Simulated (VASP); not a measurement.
# TiAl14N16 (a cell with a defect) in VASP: settings compared

Aim: see how the results for TiAl14N16 (a cell with a defect) move with the level of theory and the settings. Levels: PBE, LDA. Tasks: single point.

Program: VASP 6.6.1. These are calculated values, not measurements. Logs are shortened: lines on timing, memory, paths and dates and some standing lists are left out, and cuts for length are marked.

## (1) The cell of the first run

The cell holds a defect, 31 atoms: a = 6.260 Å, b = 6.260 Å, c = 10.035 Å, α = 90.00°, β = 90.00°, γ = 120.00°.

## (2) Single point, PBE

The input, INCAR:

```
ALGO = Normal ; EDIFF = 1E-6
ENCUT = 520 ; GGA = PE
GGA_COMPAT = False ; ISIF = 2
ISMEAR = -1 ; LASPH = True
LCHARG = False ; LREAL = Auto
LWAVE = False ; NBANDS = 88
NELECT = 136.0 ; NELM = 120
PREC = Accurate ; SIGMA = 0.01
```

The input, KPOINTS:

```
Automatic mesh
0
Gamma
  1 1 1
  0.25 0.25 0.25
```

The input, POSCAR:

```
TiAl14N16
1.0
    6.2595139100      0.0000000600      0.0000000000
   -3.1297570100      5.4208980300      0.0000000000
    0.0000000000      0.0000000000     10.0348065900
Ti N Al
1 16 14
Direct
    0.2812669965      0.1822543013      0.2876916435
    0.3609849533      0.1476965576      0.4535945919
    0.1419040144      0.3549649857      0.1805584376
    0.3297192672      0.1710648264      0.9385819164
    0.1718192158      0.3325461906      0.7124370496
    0.3497989123      0.6656900681      0.4330446193
    0.1551500896      0.8506948416      0.1942647307
    0.3298300616      0.6812387836      0.9421169123
    0.1720133070      0.8277619252      0.6911992710
    0.8379854626      0.1490555523      0.4295048401
    0.6359794685      0.3329601390      0.1926966885
    0.8206912444      0.1706890529      0.9423900616
    0.6787399364      0.3326673827      0.6908349392
    0.8437467116      0.6601360014      0.4407207015
    0.6561710583      0.8357517399      0.1850178161
    0.8294808312      0.6718875600      0.9409644237
    0.6728335892      0.8308850184      0.6917310202
    0.3363517347      0.1692809890      0.7411102479
    0.1615824216      0.3406300912      0.9908288626
    0.3239293706      0.6808418015      0.2534701568
    0.1802819535      0.8089683600      0.5011919218
    0.3351214318      0.6605043961      0.7490257966
    0.1651010257      0.8460050281      1.0037168041
    0.8083902206      0.1694073466      0.2497259890
    0.6989970633      0.3239643964      0.4999717688
    0.8439564793      0.1680920660      0.7493846476
    0.6547087353      0.3352153002      1.0028477290
    0.8171130520      0.6664493468      0.2523327159
    0.6713763567      0.8273516556      0.4960540052
    0.8384735420      0.6660577140      0.7488592762
    0.6611448141      0.8383865432      0.9985301570
```

Potentials or basis: VASP PAW PBE potentials, release 64 (Ti_sv, N, Al).

Command:

```bash
> cat potpaw_PBE.64/Ti_sv/POTCAR potpaw_PBE.64/N/POTCAR potpaw_PBE.64/Al/POTCAR > POTCAR
> mpirun -np 1 vasp_std > vasp.out
```

OUTCAR:

```text
EDIFF = 1E-6
   ENCUT = 520
   GGA = PE
   ISIF = 2
   ISMEAR = -1
   LASPH = True
   LREAL = Auto
   NELECT = 136.0
   NELM = 120
   PREC = Accurate

 ion  position               nearest neighbor table
   1  0.281  0.182  0.288-   2 1.78   3 2.01   7 2.04  11 2.15  24 2.95  21 3.00  20 3.02  28 3.10
                            25 3.14
   2  0.361  0.148  0.454-   1 1.78  25 1.89  21 1.90
   3  0.142  0.355  0.181-  19 1.91  20 1.92  24 1.94   1 2.01
   4  0.330  0.171  0.939-  27 1.88  23 1.88  19 1.90  18 1.98
   5  0.172  0.333  0.712-  18 1.80  22 1.82  26 1.82
   6  0.350  0.666  0.433-  20 1.82  21 1.83  29 1.85
   7  0.155  0.851  0.194-  23 1.91  28 1.93  20 1.93   1 2.04
   8  0.330  0.681  0.942-  31 1.88  23 1.89  19 1.91  22 1.94
   9  0.172  0.828  0.691-  22 1.88  30 1.90  21 1.91  18 1.92
  10  0.838  0.149  0.430-  24 1.82  25 1.85  29 1.87
  11  0.636  0.333  0.193-  28 1.91  27 1.91  24 1.91   1 2.15
  12  0.821  0.171  0.942-  31 1.89  27 1.89  19 1.91  26 1.94
  13  0.679  0.333  0.691-  26 1.88  30 1.90  25 1.92  18 1.92
  14  0.844  0.660  0.441-  28 1.90  25 1.92  29 1.92  21 1.93
  15  0.656  0.836  0.185-  31 1.87  28 1.91  24 1.92  20 1.93
  16  0.829  0.672  0.941-  31 1.90  23 1.93  27 1.93  30 1.93
[... 11 lines left out ...]
  23  0.165  0.846  0.004-   4 1.88   8 1.89   7 1.91  16 1.93  20 3.06  27 3.06  19 3.11  30 3.11
                            28 3.13  31 3.13  31 3.13  19 3.16  18 3.17  27 3.20  22 3.20
  24  0.808  0.169  0.250-  10 1.82  11 1.91  15 1.92   3 1.94  25 2.89   1 2.95  27 3.02  20 3.05
                            28 3.08  31 3.10  29 3.10  28 3.18  20 3.21  19 3.23
  25  0.699  0.324  0.500-  10 1.85   2 1.89  13 1.92  14 1.92  24 2.89  26 2.99  21 3.02  29 3.03
                            30 3.12  28 3.12  18 3.12   1 3.14  21 3.24  29 3.24
  26  0.844  0.168  0.749-   5 1.82  13 1.88  17 1.92  12 1.94  19 2.97  25 2.99  31 3.08  22 3.08
                            18 3.08  30 3.13  30 3.13  29 3.14  22 3.18  18 3.18  27 3.19
  27  0.655  0.335  0.003-   4 1.88  12 1.89  11 1.91  16 1.93  24 3.02  23 3.06  28 3.08  19 3.11
                            30 3.12  31 3.13  31 3.13  18 3.14  19 3.16  26 3.19  23 3.20
  28  0.817  0.666  0.252-  14 1.90  11 1.91  15 1.91   7 1.93  29 2.96  27 3.08  24 3.08   1 3.10
                            31 3.11  25 3.12  23 3.13  20 3.13  20 3.13  24 3.18  21 3.19
  29  0.671  0.827  0.496-   6 1.85  10 1.87  14 1.92  17 1.96  28 2.96  21 3.02  25 3.03  20 3.08
                            24 3.10  30 3.10  22 3.13  26 3.14  25 3.24  21 3.24
  30  0.838  0.666  0.749-  17 1.88   9 1.90  13 1.90  16 1.93  29 3.10  21 3.10  23 3.11  25 3.12
                            27 3.12  26 3.13  22 3.13  18 3.13  22 3.13  18 3.13  26 3.13  31 3.14
  31  0.661  0.838  0.999-  15 1.87   8 1.88  12 1.89  16 1.90  22 3.07  26 3.08  24 3.10  28 3.11
                            19 3.12  23 3.13  27 3.13  27 3.13  23 3.13  19 3.14  30 3.14  20 3.15

  LATTYP: Found a hexagonal cell.
 ALAT       =     6.2595139100
 C/A-ratio  =     1.6031287308

  Lattice vectors:

 A1 = (   6.2595139100,   0.0000000600,   0.0000000000)
 A2 = (  -3.1297570100,   5.4208980300,   0.0000000000)
 A3 = (   0.0000000000,   0.0000000000,  10.0348065900)

Analysis of symmetry for initial positions (statically):
=====================================================================
 Subroutine PRICEL returns:
 Original cell was already a primitive cell.

 Routine SETGRP: Setting up the symmetry group for a
 hexagonal supercell.

 Subroutine GETGRP returns: Found  1 space group operations
 (whereof  1 operations were pure point group operations)
 out of a pool of 24 trial point group operations.

The static configuration has the point symmetry C_1 .

Analysis of symmetry for dynamics (positions and initial velocities):
=====================================================================
 Subroutine PRICEL returns:
 Original cell was already a primitive cell.

 Routine SETGRP: Setting up the symmetry group for a
 hexagonal supercell.

[... 43 lines left out ...]
   TEBEG  =    0.0;   TEEND  =   0.0 temperature during run
   PSTRESS=    0.0 pullay stress
   NELECT =     136.0000    total number of electrons
   NUPDOWN=      -1.0000    fix difference up-down
   EMIN   =  10.00;   EMAX   =-10.00  energy-range for DOS
   EFERMI =   0.00;   METHOD = LEGACY
   ISMEAR =    -1;   SIGMA  =   0.01  broadening in eV -4-tet -1-fermi 0-gaus
   EFERMI_NEDOS =   21; number of points for ismear=-14 and -15
   IALGO  =     38    algorithm
   IMIX   =      4    mixing-type and parameters
     AMIX     =   0.40;   BMIX     =  1.00
     AMIX_MAG =   1.60;   BMIX_MAG =  1.00
  volume/ion in A,a.u.               =      10.98        74.12
  Fermi-wavevector in a.u.,A,eV,Ry     =   1.205630  2.278311 19.776675  1.453545
  Thomas-Fermi vector in A             =   2.341321
   LORBIT       =      0    0 simple, 1 ext, 2 COOP (PROOUT), +10 PAW based schemes
   GGA     = PE    functional components
   LHFCALC =     F    Hartree Fock is set to
   AEXX    =    0.0000 exact exchange contribution
   IVDW    =     0    specifies the selected vdW correction
   LEPSILON=     F    determine dielectric tensor
   LRPA    =     F    only Hartree local field effects (RPA)
 non-spin polarized calculation
  energy-cutoff  :      520.00
  volume of cell :      340.50
 maximum number of plane-waves:      9148
 NGX is ok and might be reduce to    48
   NGX = 23   NGY = 23   NGZ = 37

 number of electron     135.9999997 magnetization

 Free energy of the ion-electron system (eV)
  ---------------------------------------------------
  ext. energy  EPLUGINS =         0.00000000
  ---------------------------------------------------
  free energy    TOTEN  =      -219.47501745 eV

  energy without entropy =     -219.47501745  energy(sigma->0) =     -219.47501745

 E-fermi :   7.0391     XC(G=0): -10.8108

 val. band max:        6.7493074702   @ k =   0.5000  -0.2500   0.2500
 cond. band min:       8.0073898724   @ k =  -0.2500   0.5000   0.2500
 fundamental gap:      1.2580824022
 Fermi energy:         7.0390912197

 k-point     1 :       0.2500    0.2500    0.2500
  band No.  band energies     occupation
      1     -50.6464      2.00000
      2     -27.1141      2.00000
      3     -26.8937      2.00000
      4     -26.7772      2.00000
      5      -9.1305      2.00000
      6      -8.5772      2.00000
[... 487 lines left out ...]
     79      12.0442      0.00000
     80      12.1924      0.00000
 [bands above 80 left out]

------------------------ aborting loop because EDIFF is reached ----------------------------------------

  FORCE on cell =-STRESS in cart. coord.  units (eV):
  Direction    XX          YY          ZZ          XY          YZ          ZX
  --------------------------------------------------------------------------------------
  -------------------------------------------------------------------------------------
  Total       16.9268663     19.2061167     25.8154161     -0.4475681     -3.0627065      7.3738911
  in kB       79.6464257     90.3710420    121.4699509     -2.1059539    -14.4110329     34.6965620
  external PRESSURE =      97.1624729 kB  Pullay stress =       0.0000000 kB

 VOLUME and BASIS-vectors are now :
 -----------------------------------------------------------------------------
  energy-cutoff  :      520.00
  volume of cell :      340.50
      direct lattice vectors                 reciprocal lattice vectors
     6.259513910  0.000000060  0.000000000     0.159756813  0.092235641  0.000000000
    -3.129757010  5.420898030  0.000000000    -0.000000002  0.184471279  0.000000000
     0.000000000  0.000000000 10.034806590     0.000000000  0.000000000  0.099653141

 POSITION                                       TOTAL-FORCE (eV/Angst)
 -----------------------------------------------------------------------------------
      1.19018      0.98798      2.88693         1.280180     -0.210387     -1.080814
      1.79734      0.80065      4.55173        -0.094348     -0.030545      0.085480
     -0.22270      1.92423      1.81187        -0.224259      0.073090      0.023535
      1.52849      0.92733      9.41849         0.185884     -0.130110      0.087255
      0.03472      1.80270      7.14917        -0.275660      0.146432      0.080380
      0.10612      3.60864      4.34552         0.036178      0.100877      0.109285
[... 23 lines left out ...]
      3.16384      3.61063      7.51466         0.120687     -0.091200      0.021337
      1.51450      4.54481     10.02006        -0.107954      0.063286      0.048263
 -----------------------------------------------------------------------------------
    total drift:                               -0.002007     -0.010623      0.018950

  FREE ENERGIE OF THE ION-ELECTRON SYSTEM (eV)
  ---------------------------------------------------
  free  energy   TOTEN  =      -219.4750174477 eV

  energy  without entropy=     -219.4750174477  energy(sigma->0) =     -219.47501745
```

Run time: 12 min. Hardware: 1 thread of AMD EPYC 7R13, shared host; peak memory 0.49 GiB.

Results:

- Free energy: -219.4750 eV
- Largest force: 1.689 eV/Å

Forces in eV/Å, atoms in the order of the input:
```
Ti   1.280 -0.210 -1.081
N   -0.094 -0.031  0.085
N   -0.224  0.073  0.024
N    0.186 -0.130  0.087
N   -0.276  0.146  0.080
N    0.036  0.101  0.109
N   -0.274 -0.039 -0.052
N    0.182 -0.114  0.011
N   -0.206  0.116  0.064
N   -0.128 -0.053  0.168
N   -0.289  0.246  0.084
N    0.164 -0.111  0.024
N   -0.222  0.082  0.076
N    0.042 -0.072 -0.117
N   -0.072  0.055  0.075
N    0.171 -0.124  0.076
N   -0.193  0.111 -0.091
Al   0.131 -0.085  0.019
Al  -0.138  0.048 -0.011
Al   0.191 -0.187  0.090
Al  -0.158  0.168  0.026
Al   0.109 -0.082 -0.055
Al  -0.112  0.033 -0.095
Al   0.300 -0.059  0.216
Al  -0.268 -0.003  0.035
Al   0.104 -0.055 -0.047
Al  -0.142  0.044 -0.022
Al   0.030 -0.001  0.124
Al  -0.144  0.158  0.026
Al   0.121 -0.091  0.021
Al  -0.108  0.063  0.048
```

Caveat: the k points lie up to 0.58 Å⁻¹ apart; the cell carries a net charge on a neutralising background, which shifts energy and pressure; the cell is charged against a uniform background, so pressure and absolute levels hang on convention.

## (3) Single point, PBE

The input, INCAR:

```
SYSTEM = TiAl14N16
ALGO = Normal ; EDIFF = 1E-6
ENCUT = 520 ; GGA = PE
GGA_COMPAT = .False. ; ISIF = 2
ISMEAR = -1 ; LASPH = .True.
LCHARG = .False. ; LREAL = Auto
LWAVE = .False. ; NBANDS = 88
NELECT = 136.0 ; NELM = 120
PREC = Accurate ; SIGMA = 0.01
```

KPOINTS is that of step 2.

The input, POSCAR:

```
TiAl14N16
1.0
    6.2595139100      0.0000000600      0.0000000000
   -3.1297570100      5.4208980300      0.0000000000
    0.0000000000      0.0000000000     10.0348065900
Ti N Al
1 16 14
Direct
    0.1906892629      0.1929789092      0.3399945948
    0.3772950070      0.1426680548      0.4581128653
    0.1429991325      0.3563861524      0.1823919558
    0.3300924711      0.1745517025      0.9372096926
    0.1719001726      0.3338334312      0.7083252613
    0.3474744677      0.6509052485      0.4292840088
    0.1495546731      0.8567689275      0.1982834429
    0.3272727401      0.6829604541      0.9431751290
    0.1731342157      0.8278438304      0.6907122661
    0.8590348692      0.1475842091      0.4221664824
    0.6477381993      0.3463534918      0.1888700079
    0.8220552822      0.1730899466      0.9426850348
    0.6818838018      0.3340758208      0.6896170781
    0.8500110815      0.6609609569      0.4407759094
    0.6534384647      0.8377545447      0.1843446591
    0.8296879406      0.6767954184      0.9386659240
    0.6720794906      0.8324201884      0.6896899246
    0.3370631581      0.1705811426      0.7419266065
    0.1632987896      0.3424297930      0.9952087178
    0.3200834338      0.6892444684      0.2474686460
    0.1849511925      0.8044565614      0.5024131711
    0.3337535164      0.6605604754      0.7520132981
    0.1637085792      0.8522163606      1.0093169120
    0.7947275185      0.1722683118      0.2372318767
    0.7094867773      0.3246834653      0.4992530703
    0.8454929927      0.1697777645      0.7521192294
    0.6554800183      0.3407335741      1.0042813391
    0.8163474712      0.6647843090      0.2480907806
    0.6701827360      0.8173101459      0.4967451994
    0.8398925464      0.6680378287      0.7493540541
    0.6600477934      0.8396116170      0.9981762887
```

Potentials or basis: VASP PAW PBE potentials, release 64 (Ti_sv, N, Al).

Command:

```bash
> cat potpaw_PBE.64/Ti_sv/POTCAR potpaw_PBE.64/N/POTCAR potpaw_PBE.64/Al/POTCAR > POTCAR
> mpirun -np 1 vasp_std > vasp.out
```

It took 13 min on 1 thread of AMD EPYC 7R13, shared host; peak memory 0.49 GiB.

The run converged. Its results:

* Free energy: -218.7920 eV
* Largest force: 0.289 eV/Å

Forces in eV/Å, atoms in the order of the input:
```
Ti  -0.193 -0.109 -0.139
N    0.234 -0.033  0.167
N   -0.172  0.051  0.017
N    0.195 -0.112  0.080
N   -0.242  0.141  0.000
N    0.190  0.048  0.069
N   -0.229  0.096 -0.072
N    0.176 -0.098 -0.008
N   -0.156  0.106  0.032
N    0.172 -0.179  0.117
N   -0.098  0.129 -0.073
N    0.174 -0.104 -0.021
N   -0.129  0.085  0.021
N    0.094 -0.044 -0.154
N   -0.119  0.079  0.064
N    0.158 -0.095  0.049
N   -0.180  0.111 -0.142
Al   0.137 -0.083 -0.004
Al  -0.105  0.057  0.005
Al   0.131 -0.083 -0.044
Al  -0.067  0.116  0.032
Al   0.104 -0.092 -0.005
Al  -0.113  0.076 -0.024
Al   0.136 -0.040 -0.030
Al  -0.190 -0.045 -0.011
Al   0.122 -0.039 -0.009
Al  -0.123  0.058 -0.017
Al   0.079 -0.012  0.060
Al  -0.022  0.040  0.024
Al   0.148 -0.085  0.003
Al  -0.110  0.060  0.015
```

Levels at points of the mesh, in eV from the Fermi level:
| k point | band 66 | band 67 | band 68 | band 69 | band 70 | band 71 |
| --- | --- | --- | --- | --- | --- | --- |
| (0.25, 0.25, 0.25) | -1.28 | -0.95 | -0.40 | 1.15 | 1.98 | 2.21 |

Caveat: the k points lie up to 0.58 Å⁻¹ apart; the cell carries a net charge on a neutralising background, which shifts energy and pressure; the cell is charged against a uniform background, so pressure and absolute levels hang on convention.

## (4) Single point, LDA

The input, INCAR:

```
SYSTEM = TiAl14N16
PREC = Accurate ; ENCUT = 520
EDIFF = 1E-6 ; ISMEAR = -1
SIGMA = 0.01 ; LREAL = Auto
LASPH = .True. ; NELM = 120
ALGO = Normal ; ISIF = 2
LWAVE = .False. ; LCHARG = .False.
NBANDS = 88 ; NELECT = 136.0
GGA_COMPAT = .False.
```

KPOINTS is that of step 3.

The input, POSCAR:

```
TiAl14N16
1.0
    6.2595139100      0.0000000600      0.0000000000
   -3.1297570100      5.4208980300      0.0000000000
    0.0000000000      0.0000000000     10.0348065900
Ti N Al
1 16 14
Direct
    0.1906893100      0.1929789200      0.3399945800
    0.3772949600      0.1426680100      0.4581128500
    0.1429992600      0.3563862400      0.1823919100
    0.3300925100      0.1745517800      0.9372097300
    0.1719001900      0.3338333500      0.7083252600
    0.3474744600      0.6509053300      0.4292840600
    0.1495546600      0.8567689100      0.1982834300
    0.3272727700      0.6829605300      0.9431751500
    0.1731341600      0.8278437800      0.6907123100
    0.8590348200      0.1475841600      0.4221665300
    0.6477381500      0.3463534800      0.1888700000
    0.8220552700      0.1730899400      0.9426850700
    0.6818837200      0.3340757500      0.6896170600
    0.8500111300      0.6609609300      0.4407759600
    0.6534384500      0.8377546400      0.1843446200
    0.8296878900      0.6767954400      0.9386659200
    0.6720794900      0.8324202700      0.6896898800
    0.3370631800      0.1705812100      0.7419266200
    0.1632987600      0.3424297700      0.9952087400
    0.3200833500      0.6892444400      0.2474686900
    0.1849511700      0.8044566100      0.5024132200
    0.3337534800      0.6605604900      0.7520133000
    0.1637085700      0.8522164000      1.0093168700
    0.7947275600      0.1722682900      0.2372318500
    0.7094868200      0.3246834200      0.4992530800
    0.8454929500      0.1697776900      0.7521192500
    0.6554799800      0.3407335500      1.0042813000
    0.8163473700      0.6647842300      0.2480907400
    0.6701826900      0.8173102200      0.4967452400
    0.8398924500      0.6680377900      0.7493540300
    0.6600477000      0.8396115900      0.9981762900
```

Potentials or basis: VASP PAW LDA potentials, release 64 (Ti_sv, N, Al).

Command:

```bash
> cat potpaw_LDA.64/Ti_sv/POTCAR potpaw_LDA.64/N/POTCAR potpaw_LDA.64/Al/POTCAR > POTCAR
> mpirun -np 1 vasp_std > vasp.out
```

Run time: 11 min. Hardware: 1 thread of AMD EPYC 7R13, shared host; peak memory 0.41 GiB.

The run converged. Its results:

- Free energy: -242.6226 eV
- Largest force: 0.353 eV/Å

Forces on the atoms (eV/Å):
```
Ti  -0.250 -0.118 -0.125
N    0.138 -0.073  0.010
N   -0.192  0.001  0.157
N    0.191 -0.105  0.079
N   -0.246  0.142  0.209
N    0.163  0.215 -0.032
N   -0.260 -0.014 -0.070
N    0.203 -0.112 -0.018
N   -0.144  0.083  0.020
N    0.193 -0.222 -0.043
N    0.075  0.208 -0.130
N    0.190 -0.111 -0.026
N   -0.104  0.089  0.022
N    0.102 -0.036 -0.181
N   -0.135  0.100  0.042
N    0.143 -0.093  0.057
N   -0.164  0.098 -0.119
Al   0.111 -0.076  0.005
Al  -0.113  0.066  0.050
Al   0.167 -0.129 -0.015
Al  -0.086  0.157  0.030
Al   0.076 -0.099 -0.012
Al  -0.106  0.093 -0.038
Al   0.209 -0.049  0.006
Al  -0.242 -0.057  0.003
Al   0.121 -0.014 -0.017
Al  -0.140  0.041 -0.018
Al   0.073  0.008  0.081
Al   0.006  0.025  0.021
Al   0.144 -0.084  0.006
Al  -0.124  0.065  0.044
```

Levels at points of the mesh, in eV from the Fermi level:
| k point | band 64 | band 65 | band 66 | band 67 | band 68 | band 69 | band 70 | band 71 | band 72 | band 73 |
| --- | --- | --- | --- | --- | --- | --- | --- | --- | --- | --- |
| (0.25, 0.25, 0.25) | -1.66 | -1.44 | -1.26 | -0.94 | -0.38 | 1.12 | 1.97 | 2.20 | 2.75 | 3.79 |

Caveat: the k points lie up to 0.58 Å⁻¹ apart; the cell carries a net charge on a neutralising background, which shifts energy and pressure; the cell is charged against a uniform background, so pressure and absolute levels hang on convention.
